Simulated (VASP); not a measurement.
# Ga3O4 (I4/mmm) in VASP: single point with PBE

Aim: the single point of Ga3O4 with PBE.

Everything below comes from runs of VASP 6.6.1. Logs are shortened: lines on timing, memory, paths and dates and some standing lists are left out, and cuts for length are marked.

## Step 1: The cell of the first run

The typed cell holds 7 atoms: a = 4.556 Å, b = 4.556 Å, c = 4.556 Å, α = 109.46°, β = 109.46°, γ = 109.49°.

The cell was generated, and may not be a known phase.

## Step 2: Single point, PBE

File INCAR:

```
SYSTEM = Ga3O4
PREC = Accurate
ENCUT = 600
EDIFF = 1E-6
ISMEAR = 0
SIGMA = 0.2
LREAL = .FALSE.
LASPH = .TRUE.
NELM = 120
ALGO = Normal
ISIF = 2
LWAVE = .FALSE.
LCHARG = .FALSE.
GGA = PE
NBANDS = 40
GGA_COMPAT = .FALSE.
```

File KPOINTS:

```
regular mesh
0
G
  4 4 4
  0 0 0
```

File POSCAR:

```
Ga3O4
1.0
   -2.6305118649      2.6305118649      2.6297730190
    2.6305118649     -2.6305118649      2.6297730190
    2.6305118649      2.6305118649     -2.6297730190
Ga O
3 4
Direct
    0.5000000000      0.0000000000      0.5000000000
    0.0000000000      0.5000000000      0.5000000000
    0.0000000000      0.0000000000      0.0000000000
    0.5000000000      0.5000000000      0.5000000000
    0.0000000000      0.0000000000      0.5000000000
    0.5000000000      0.0000000000      0.0000000000
    0.0000000000      0.5000000000      0.0000000000
```

Potentials or basis: VASP PAW PBE potentials, release 64 (Ga_d, O).

Started as:

```
cat potpaw_PBE.64/Ga_d/POTCAR potpaw_PBE.64/O/POTCAR > POTCAR
mpirun -np 1 vasp_std > vasp.out
```

OUTCAR:

```text
SYSTEM = Ga3O4
   PREC = Accurate
   ENCUT = 600
   EDIFF = 1E-6
   ISMEAR = 0
   LREAL = .FALSE.
   LASPH = .TRUE.
   NELM = 120
   ISIF = 2
   GGA = PE

 ion  position               nearest neighbor table
   1  0.500  0.000  0.500-   4 2.28   5 2.28   6 2.28   7 2.28   6 2.28   4 2.28   5 2.28   7 2.28
                             2 2.63   2 2.63   3 2.63   3 2.63
   2  0.000  0.500  0.500-   4 2.28   5 2.28   6 2.28   7 2.28   7 2.28   5 2.28   4 2.28   6 2.28
                             1 2.63   1 2.63   3 2.63   3 2.63
   3  0.000  0.000  0.000-   4 2.28   5 2.28   6 2.28   7 2.28   5 2.28   7 2.28   6 2.28   4 2.28
                             2 2.63   1 2.63   1 2.63   2 2.63
   4  0.500  0.500  0.500-   1 2.28   2 2.28   3 2.28   1 2.28   2 2.28   3 2.28
   5  0.000  0.000  0.500-   1 2.28   2 2.28   3 2.28   3 2.28   2 2.28   1 2.28
   6  0.500  0.000  0.000-   1 2.28   2 2.28   3 2.28   1 2.28   3 2.28   2 2.28
   7  0.000  0.500  0.000-   1 2.28   2 2.28   3 2.28   2 2.28   3 2.28   1 2.28

  LATTYP: Found a body centered tetragonal cell.
 ALAT       =     5.2610237298
 C/A-ratio  =     0.9997191247

  Lattice vectors:

 A1 = (  -2.6305118649,   2.6305118649,   2.6297730190)
 A2 = (   2.6305118649,  -2.6305118649,   2.6297730190)
 A3 = (   2.6305118649,   2.6305118649,  -2.6297730190)

Analysis of symmetry for initial positions (statically):
=====================================================================
 Subroutine PRICEL returns:
 Original cell was already a primitive cell.

 Routine SETGRP: Setting up the symmetry group for a
 body centered tetragonal supercell.

 Subroutine GETGRP returns: Found 16 space group operations
 (whereof 16 operations were pure point group operations)
 out of a pool of 16 trial point group operations.

The static configuration has the point symmetry D_4h.

Analysis of symmetry for dynamics (positions and initial velocities):
=====================================================================
 Subroutine PRICEL returns:
 Original cell was already a primitive cell.

 Routine SETGRP: Setting up the symmetry group for a
 body centered tetragonal supercell.

 Subroutine GETGRP returns: Found 16 space group operations
 (whereof 16 operations were pure point group operations)
 out of a pool of 16 trial point group operations.

The dynamic configuration has the point symmetry D_4h.

 Subroutine INISYM returns: Found 16 space group operations
 (whereof 16 operations are pure point group operations),
 and found     1 'primitive' translations

----------------------------------------------------------------------------------------

                                     Primitive cell

  volume of cell :      72.7878

  direct lattice vectors                    reciprocal lattice vectors
    -2.630511865  2.630511865  2.629773019     0.000000000  0.190077075  0.190130478
     2.630511865 -2.630511865  2.629773019     0.190077075  0.000000000  0.190130478
     2.630511865  2.630511865 -2.629773019     0.190077075  0.190077075  0.000000000

  length of vectors
     4.555753667  4.555753667  4.555753667     0.268847341  0.268847341  0.268809577

  position of ions in fractional coordinates (direct lattice)
     0.500000000  0.000000000  0.500000000
     0.000000000  0.500000000  0.500000000
     0.000000000  0.000000000  0.000000000
     0.500000000  0.500000000  0.500000000
     1.000000000  1.000000000  0.500000000
     0.500000000  0.000000000  0.000000000
     0.000000000  0.500000000  0.000000000

  ion indices of the primitive-cell ions
   primitive index   ion index
                 1           1
                 2           2
                 3           3
                 4           4
                 5           5
                 6           6
                 7           7

----------------------------------------------------------------------------------------

 KPOINTS: regular mesh

Automatic generation of k-mesh.
 Grid dimensions read from file:
 generate k-points for:    4    4    4

 Generating k-lattice:

  Cartesian coordinates                     Fractional coordinates (reciprocal lattice)
     0.000000000  0.047519269  0.047532619     0.250000000  0.000000000 -0.000000000
     0.047519269  0.000000000  0.047532619     0.000000000  0.250000000 -0.000000000
     0.047519269  0.047519269  0.000000000     0.000000000  0.000000000  0.250000000

  Length of vectors
     0.067211835  0.067211835  0.067202394

  Shift w.r.t. Gamma in fractional coordinates (k-lattice)
     0.000000000  0.000000000  0.000000000

 Subroutine IBZKPT returns following result:
 ===========================================

 Found     13 irreducible k-points:

 Following reciprocal coordinates:
            Coordinates               Weight
  0.000000  0.000000  0.000000      1.000000
  0.250000  0.000000 -0.000000      8.000000
  0.500000  0.000000 -0.000000      4.000000
  0.250000  0.250000 -0.000000      8.000000
  0.500000  0.250000 -0.000000     16.000000
 -0.250000  0.250000  0.000000      4.000000
  0.500000  0.500000 -0.000000      2.000000
  0.250000  0.250000  0.250000      2.000000
 -0.250000  0.250000  0.250000      4.000000
  0.500000  0.500000  0.250000      4.000000
 -0.250000  0.500000  0.250000      8.000000
 -0.250000 -0.250000  0.250000      2.000000
  0.500000  0.500000  0.500000      1.000000
   k-points           NKPTS =     13   k-points in BZ     NKDIM =     13   number of bands    NBANDS=     40
   number of dos      NEDOS =    301   number of ions     NIONS =      7
   total plane-waves  NPLWV =  46656
   dimension x,y,z NGX =    36 NGY =   36 NGZ =   36
   dimension x,y,z NGXF=    72 NGYF=   72 NGZF=   72
   ions per type =               3   4
   NGX,Y,Z   is equivalent  to a cutoff of  13.14, 13.14, 13.14 a.u.
   NGXF,Y,Z  is equivalent  to a cutoff of  26.27, 26.27, 26.27 a.u.
 SYSTEM =  Ga3O4
   PREC   = accura    normal or accurate (medium, high low for compatibility)
   ISTART =      0    job   : 0-new  1-cont  2-samecut
   ICHARG =      2    charge: 1-file 2-atom 10-const
   ISPIN  =      1    spin polarized calculation?
   LNONCOLLINEAR =      F non collinear calculations
   LSORBIT =      F    spin-orbit coupling
   LASPH  =      T    aspherical Exc in radial PAW
   ENCUT  =  600.0 eV  44.10 Ry    6.64 a.u.   9.10  9.10  9.10*2*pi/ulx,y,z
   NELM   =    120;   NELMIN=  2; NELMDL= -5     # of ELM steps
   EDIFF  = 0.1E-05   stopping-criterion for ELM
   LREAL  =      F    real-space projection
   EDIFFG = 0.1E-04   stopping-criterion for IOM
   NSW    =      0    number of steps for IOM
   IBRION =     -1    ionic relax: 0-MD 1-quasi-New 2-CG
   NFREE  =      0    steps in history (QN), initial steepest desc. (CG)
   ISIF   =      2    stress and relaxation
   ISYM   =      2    0-nonsym 1-usesym 2-fastsym
   POTIM  = 0.5000    time-step for ionic-motion
   TEBEG  =    0.0;   TEEND  =   0.0 temperature during run
   PSTRESS=    0.0 pullay stress
   NELECT =      63.0000    total number of electrons
   NUPDOWN=      -1.0000    fix difference up-down
   EMIN   =  10.00;   EMAX   =-10.00  energy-range for DOS
   EFERMI =   0.00;   METHOD = LEGACY
   ISMEAR =     0;   SIGMA  =   0.20  broadening in eV -4-tet -1-fermi 0-gaus
   EFERMI_NEDOS =   21; number of points for ismear=-14 and -15
   IALGO  =     38    algorithm
   IMIX   =      4    mixing-type and parameters
     AMIX     =   0.40;   BMIX     =  1.00
     AMIX_MAG =   1.60;   BMIX_MAG =  1.00
  volume/ion in A,a.u.               =      10.40        70.17
  Fermi-wavevector in a.u.,A,eV,Ry     =   1.560159  2.948272 33.117871  2.434095
  Thomas-Fermi vector in A             =   2.663412
   LORBIT       =      0    0 simple, 1 ext, 2 COOP (PROOUT), +10 PAW based schemes
   GGA     = PE    functional components
   LHFCALC =     F    Hartree Fock is set to
   AEXX    =    0.0000 exact exchange contribution
   IVDW    =     0    specifies the selected vdW correction
   LEPSILON=     F    determine dielectric tensor
   LRPA    =     F    only Hartree local field effects (RPA)
 non-spin polarized calculation
 Gauss-broadening in eV      SIGMA  =   0.20
  energy-cutoff  :      600.00
  volume of cell :       72.79
 maximum number of plane-waves:      2491
   NGX = 19   NGY = 19   NGZ = 19

 number of electron      62.9999988 magnetization

 Free energy of the ion-electron system (eV)
  ---------------------------------------------------
  ext. energy  EPLUGINS =         0.00000000
  ---------------------------------------------------
  free energy    TOTEN  =       -33.11213102 eV

  energy without entropy =      -33.09695374  energy(sigma->0) =      -33.10454238

 E-fermi :   6.1202     XC(G=0): -12.0664

 val. band max:        5.9437901798   @ k =  -0.2500   0.2500   0.0000
 cond. band min:       6.3785285282   @ k =  -0.2500   0.2500   0.0000
 fundamental gap:      0.4347383484
 Fermi energy:         6.1201781994

 k-point     1 :       0.0000    0.0000    0.0000
  band No.  band energies     occupation
      1     -13.8640      2.00000
      2     -11.9393      2.00000
      3     -11.9382      2.00000
      4     -11.9382      2.00000
      5      -9.5284      2.00000
      6      -9.5272      2.00000
[... 32 lines left out ...]
     39      16.5528      0.00000
     40      16.5543      0.00000

 k-point     2 :       0.2500    0.0000   -0.0000
  band No.  band energies     occupation
      1     -13.5203      2.00000
      2     -12.0891      2.00000
      3     -11.9016      2.00000
      4     -11.8381      2.00000
      5      -9.5054      2.00000
      6      -9.4424      2.00000
[... 462 lines left out ...]
     39      14.2375      0.00000
     40      14.5193      0.00000

 k-point    13 :       0.5000    0.5000    0.5000
  band No.  band energies     occupation
      1     -12.3751      2.00000
      2     -12.3751      2.00000
      3     -12.3737      2.00000
      4     -10.5789      2.00000
      5      -9.5721      2.00000
      6      -9.4150      2.00000
[... 32 lines left out ...]
     39      12.0084      0.00000
     40      12.0084      0.00000

------------------------ aborting loop because EDIFF is reached ----------------------------------------

  FORCE on cell =-STRESS in cart. coord.  units (eV):
  Direction    XX          YY          ZZ          XY          YZ          ZX
  --------------------------------------------------------------------------------------
  -------------------------------------------------------------------------------------
  Total       -0.1500358     -0.1500358     -0.1053688      0.0000000     -0.0000000      0.0000000
  in kB       -3.3025290     -3.3025290     -2.3193365      0.0000000     -0.0000000      0.0000000
  external PRESSURE =      -2.9747982 kB  Pullay stress =       0.0000000 kB

 VOLUME and BASIS-vectors are now :
 -----------------------------------------------------------------------------
  energy-cutoff  :      600.00
  volume of cell :       72.79
      direct lattice vectors                 reciprocal lattice vectors
    -2.630511865  2.630511865  2.629773019     0.000000000  0.190077075  0.190130478
     2.630511865 -2.630511865  2.629773019     0.190077075  0.000000000  0.190130478
     2.630511865  2.630511865 -2.629773019     0.190077075  0.190077075  0.000000000

 POSITION                                       TOTAL-FORCE (eV/Angst)
 -----------------------------------------------------------------------------------
      0.00000      2.63051      0.00000        -0.000000      0.000000     -0.000000
      2.63051      0.00000      0.00000         0.000000     -0.000000      0.000000
      0.00000      0.00000      0.00000        -0.000000     -0.000000      0.000000
      1.31526      1.31526      1.31489        -0.000000      0.000000      0.000000
      1.31526      1.31526     -1.31489        -0.000000     -0.000000      0.000000
     -1.31526      1.31526      1.31489        -0.000000     -0.000000      0.000000
      1.31526     -1.31526      1.31489        -0.000000     -0.000000     -0.000000
 -----------------------------------------------------------------------------------
    total drift:                                0.000000      0.000000     -0.000000

  FREE ENERGIE OF THE ION-ELECTRON SYSTEM (eV)
  ---------------------------------------------------
  free  energy   TOTEN  =       -33.1121310183 eV

  energy  without entropy=      -33.0969537412  energy(sigma->0) =      -33.10454238
```

Run time: 76 s. Hardware: 1 thread of Intel Xeon 8481C, shared host; peak memory 0.22 GiB.

What came out:

```
Free energy            : -33.1121 eV
Pressure               : -0.3 GPa
Band gap on the k mesh : zero (an odd number of electrons rules out a gap without spin polarisation)
```

Levels at points of the mesh, in eV from the Fermi level:
| k point | band 29 | band 30 | band 31 | band 32 | band 33 | band 34 |
| --- | --- | --- | --- | --- | --- | --- |
| (0.00, 0.00, 0.00) | -2.06 | -1.66 | -1.66 | -1.45 | -1.45 | -0.43 |
| (0.50, 0.00, 0.00) | -2.63 | -1.40 | -1.25 | 1.79 | 1.82 | 1.91 |
| (0.50, 0.50, 0.00) | -2.63 | -1.40 | -1.25 | 1.80 | 1.82 | 1.91 |
| (0.50, 0.50, 0.50) | -0.97 | -0.97 | -0.97 | 1.94 | 1.95 | 1.95 |

Caveat: the k points lie up to 0.42 Å⁻¹ apart, too coarse for converged energies and pressures of a metal; an odd number of electrons without spin polarisation forces a metal; a magnetic or distorted state may lie lower.

The gap in the log of VASP goes by the Fermi energy; the results here count the filled bands.